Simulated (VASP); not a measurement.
# RbBr (I4/mmm) in VASP: a series of runs, part 2 of 3

VASP 6.6.1. Earlier steps stand in the parts before.

### 4 Electric field gradients, PBEsol (zz strain of +1 %)

File INCAR:

```
  PREC = Accurate
  ENCUT = 520
  EDIFF = 1E-8
  ISMEAR = -1
  SIGMA = 0.03
  LREAL = F
  LASPH = T
  NELM = 60
  ALGO = Normal
  ISIF = 2
  LWAVE = F
  LCHARG = F
  GGA = PS
  LEFG = T
  NBANDS = 15
```

File KPOINTS:

```
regular mesh
0
Gamma
  7 7 7
```

File POSCAR:

```
RbBr
1.0
    0.0000000000      3.4275000000      3.4617750000
    3.4275000000      0.0000000000      3.4617750000
    3.4275000000      3.4275000000      0.0000000000
Rb Br
1 1
Direct
    0.0000000000      0.0000000000      0.0000000000
    0.5000000000      0.5000000000      0.5000000000
```

Potentials or basis: VASP PAW PBE potentials, release 64 (Rb_sv, Br).

Command:

```console
> cat potpaw_PBE.64/Rb_sv/POTCAR potpaw_PBE.64/Br/POTCAR > POTCAR
> mpirun -np 1 vasp_std > vasp.out
```

OUTCAR:

```text
PREC = Accurate
   ENCUT = 520
   EDIFF = 1E-8
   ISMEAR = -1
   LREAL = F
   LASPH = T
   NELM = 60
   ISIF = 2
   GGA = PS

 ion  position               nearest neighbor table
   1  0.000  0.000  0.000-   2 3.43   2 3.43   2 3.43   2 3.43   2 3.46   2 3.46
   2  0.500  0.500  0.500-   1 3.43   1 3.43   1 3.43   1 3.43   1 3.46   1 3.46

  LATTYP: Found a body centered tetragonal cell.
 ALAT       =     4.8472169850
 C/A-ratio  =     1.4283556980

  Lattice vectors:

 A1 = (  -3.4275000000,   0.0000000000,   3.4617750000)
 A2 = (   3.4275000000,   0.0000000000,   3.4617750000)
 A3 = (   0.0000000000,   3.4275000000,  -3.4617750000)

Analysis of symmetry for initial positions (statically):
=====================================================================
 Subroutine PRICEL returns:
 Original cell was already a primitive cell.

 Routine SETGRP: Setting up the symmetry group for a
 body centered tetragonal supercell.

 Subroutine GETGRP returns: Found 16 space group operations
 (whereof 16 operations were pure point group operations)
 out of a pool of 16 trial point group operations.

The static configuration has the point symmetry D_4h.

Analysis of symmetry for dynamics (positions and initial velocities):
=====================================================================
 Subroutine PRICEL returns:
 Original cell was already a primitive cell.

 Routine SETGRP: Setting up the symmetry group for a
 body centered tetragonal supercell.

 Subroutine GETGRP returns: Found 16 space group operations
 (whereof 16 operations were pure point group operations)
 out of a pool of 16 trial point group operations.

The dynamic configuration has the point symmetry D_4h.

 Subroutine INISYM returns: Found 16 space group operations
 (whereof 16 operations are pure point group operations),
 and found     1 'primitive' translations

----------------------------------------------------------------------------------------

                                     Primitive cell

  volume of cell :      81.3362

  direct lattice vectors                    reciprocal lattice vectors
     0.000000000  3.427500000  3.461775000    -0.145878920  0.145878920  0.144434575
     3.427500000  0.000000000  3.461775000     0.145878920 -0.145878920  0.144434575
     3.427500000  3.427500000  0.000000000     0.145878920  0.145878920 -0.144434575

  length of vectors
     4.871513358  4.871513358  4.847216985     0.251838570  0.251838570  0.251838570

  position of ions in fractional coordinates (direct lattice)
     0.000000000  0.000000000  0.000000000
     0.500000000  0.500000000  0.500000000

  ion indices of the primitive-cell ions
   primitive index   ion index
                 1           1
                 2           2

----------------------------------------------------------------------------------------

 KPOINTS: regular mesh
[... 78 lines left out ...]
   PSTRESS=    0.0 pullay stress
   NELECT =      16.0000    total number of electrons
   NUPDOWN=      -1.0000    fix difference up-down
   EMIN   =  10.00;   EMAX   =-10.00  energy-range for DOS
   EFERMI =   0.00;   METHOD = LEGACY
   ISMEAR =    -1;   SIGMA  =   0.03  broadening in eV -4-tet -1-fermi 0-gaus
   EFERMI_NEDOS =   21; number of points for ismear=-14 and -15
   IALGO  =     38    algorithm
   IMIX   =      4    mixing-type and parameters
     AMIX     =   0.40;   BMIX     =  1.00
     AMIX_MAG =   1.60;   BMIX_MAG =  1.00
  volume/ion in A,a.u.               =      40.67       274.44
  Fermi-wavevector in a.u.,A,eV,Ry     =   0.952110  1.799226 12.333852  0.906513
  Thomas-Fermi vector in A             =   2.080642
   LORBIT       =      0    0 simple, 1 ext, 2 COOP (PROOUT), +10 PAW based schemes
   GGA     = PS    functional components
   LHFCALC =     F    Hartree Fock is set to
   AEXX    =    0.0000 exact exchange contribution
   IVDW    =     0    specifies the selected vdW correction
   LEPSILON=     F    determine dielectric tensor
   LRPA    =     F    only Hartree local field effects (RPA)
 non-spin polarized calculation
  energy-cutoff  :      520.00
  volume of cell :       81.34
 maximum number of plane-waves:      2205
   NGX = 19   NGY = 19   NGZ = 17

 number of electron      15.9999998 magnetization

 Free energy of the ion-electron system (eV)
  ---------------------------------------------------
  ext. energy  EPLUGINS =         0.00000000
  ---------------------------------------------------
  free energy    TOTEN  =        -6.35448640 eV

  energy without entropy =       -6.35448640  energy(sigma->0) =       -6.35448640

 E-fermi :  -1.2615     XC(G=0):  -7.3617

 val. band max:       -1.8801026378   @ k =   0.0000   0.0000   0.0000
 cond. band min:       2.3048226553   @ k =   0.0000   0.0000   0.0000
 fundamental gap:      4.1849252931
 Fermi energy:        -1.2614996024

 k-point     1 :       0.0000    0.0000    0.0000
  band No.  band energies     occupation
      1     -26.2602      2.00000
      2     -14.0666      2.00000
      3     -10.3474      2.00000
      4     -10.3474      2.00000
      5     -10.3457      2.00000
      6      -1.8907      2.00000
      7      -1.8801      2.00000
      8      -1.8801      2.00000
      9       2.3048      0.00000
     10       5.2749      0.00000
     11       5.3367      0.00000
     12       5.3367      0.00000
     13       6.1739      0.00000
     14       6.2242      0.00000
[... 401 lines left out ...]
      2     -14.0670      2.00000
      3     -10.4274      2.00000
      4     -10.4098      2.00000
      5     -10.3293      2.00000
      6      -2.6057      2.00000
      7      -2.2400      2.00000
      8      -2.1794      2.00000
      9       4.8582      0.00000
     10       5.2413      0.00000
     11       6.6257      0.00000
     12       7.1769      0.00000
     13       7.8152      0.00000
     14       8.4439      0.00000
     15       9.0082      0.00000

 [... further k-points ...]
[... 5 lines left out ...]
  --------------------------------------------------------------------------------------
  -------------------------------------------------------------------------------------
  Total       -0.0343031     -0.0343031     -0.1689902      0.0000000      0.0000000      0.0000000
  in kB       -0.6757100     -0.6757100     -3.3288055      0.0000000      0.0000000      0.0000000
  external PRESSURE =      -1.5600752 kB  Pullay stress =       0.0000000 kB

 VOLUME and BASIS-vectors are now :
 -----------------------------------------------------------------------------
  energy-cutoff  :      520.00
  volume of cell :       81.34
      direct lattice vectors                 reciprocal lattice vectors
     0.000000000  3.427500000  3.461775000    -0.145878920  0.145878920  0.144434575
     3.427500000  0.000000000  3.461775000     0.145878920 -0.145878920  0.144434575
     3.427500000  3.427500000  0.000000000     0.145878920  0.145878920 -0.144434575

 POSITION                                       TOTAL-FORCE (eV/Angst)
 -----------------------------------------------------------------------------------
      0.00000      0.00000      0.00000         0.000000     -0.000000      0.000000
      3.42750      3.42750      3.46177        -0.000000      0.000000      0.000000
 -----------------------------------------------------------------------------------
    total drift:                                0.000000      0.000000      0.000000

  FREE ENERGIE OF THE ION-ELECTRON SYSTEM (eV)
  ---------------------------------------------------
  free  energy   TOTEN  =        -6.3544864010 eV

  energy  without entropy=       -6.3544864010  energy(sigma->0) =       -6.35448640

 Electric field gradients (V/A^2)
---------------------------------------------------------------------
 ion       V_xx      V_yy      V_zz      V_xy      V_xz      V_yz
---------------------------------------------------------------------
   1      -1.514    -1.514     3.028    -0.000    -0.000    -0.000
   2      -1.053    -1.053     2.107    -0.000    -0.000    -0.000
---------------------------------------------------------------------

 Electric field gradients after diagonalization (V/A^2)
 (convention: |V_zz| > |V_xx| > |V_yy|)
----------------------------------------------------------------------
 ion       V_xx      V_yy      V_zz     asymmetry (V_yy - V_xx)/ V_zz
----------------------------------------------------------------------
   1      -1.514    -1.514     3.028       0.000
   2      -1.054    -1.053     2.107       0.000
----------------------------------------------------------------------

           NMR quadrupolar parameters

 Cq : quadrupolar parameter    Cq=e*Q*V_zz/h
 eta: asymmetry parameters     (V_yy - V_xx)/ V_zz
 Q  : nuclear electric quadrupole moment in mb (millibarn)
----------------------------------------------------------------------
 ion       Cq(MHz)       eta       Q (mb)
----------------------------------------------------------------------
   1       0.007       0.000       1.000
   2       0.005       0.000       1.000
----------------------------------------------------------------------
```

stdout:

```text
POSCAR found type information on POSCAR RbBr
 POSCAR found :  2 types and       2 ions
 scaLAPACK will be used
 -----------------------------------------------------------------------------
|                                                                             |
|                                                                             |
|     You enforced a specific xc type in the INCAR file but a different       |
|     I HOPE YOU KNOW WHAT YOU ARE DOING!                                     |
|                                                                             |
 -----------------------------------------------------------------------------

 LDA part: xc-table for (Slater+PW92), standard interpolation
 POSCAR, INCAR and KPOINTS ok, starting setup
 FFT: planning ... GRIDC
 FFT: planning ... GRID_SOFT
 FFT: planning ... GRID
 WAVECAR not read
 entering main loop
ion   1

ion   2
```

Run time: 53 s. Hardware: 1 thread of Intel Xeon Platinum 8259CL at 2.50GHz (Skylake/Cascade Lake), shared host; peak memory 0.22 GiB.

What came out:

| Item | Value |
| --- | --- |
| Free energy | -6.3545 eV |
| Pressure | -0.2 GPa |
| Band gap on the k mesh | 4.18 eV |
| Largest electric field gradient by atom | Rb +3.0; Br +2.1 V/Å² |

Levels at points of the mesh, in eV from the valence-band top:
| k point | band 5 | band 6 | band 7 | band 8 | band 9 | band 10 | band 11 | band 12 |
| --- | --- | --- | --- | --- | --- | --- | --- | --- |
| (0.00, 0.00, 0.00) | -8.47 | -0.01 | 0.00 | 0.00 | 4.18 | 7.15 | 7.22 | 7.22 |

Electric field gradients, principal values (V/Å²):
| atom | least | middle | greatest (by size) |
| --- | --- | --- | --- |
| 1 Rb | -1.514 | -1.514 | 3.028 |
| 2 Br | -1.053 | -1.054 | 2.107 |

Caveat: the cell differs from its parent crystal (zz strain of +1 %); without QUAD_EFG the Cq values of the log hold for a quadrupole moment of 1 mb, not for the nuclei; the PAW data sets were made with another functional, which shifts forces and pressure a little.

[end of part 2 of 3]
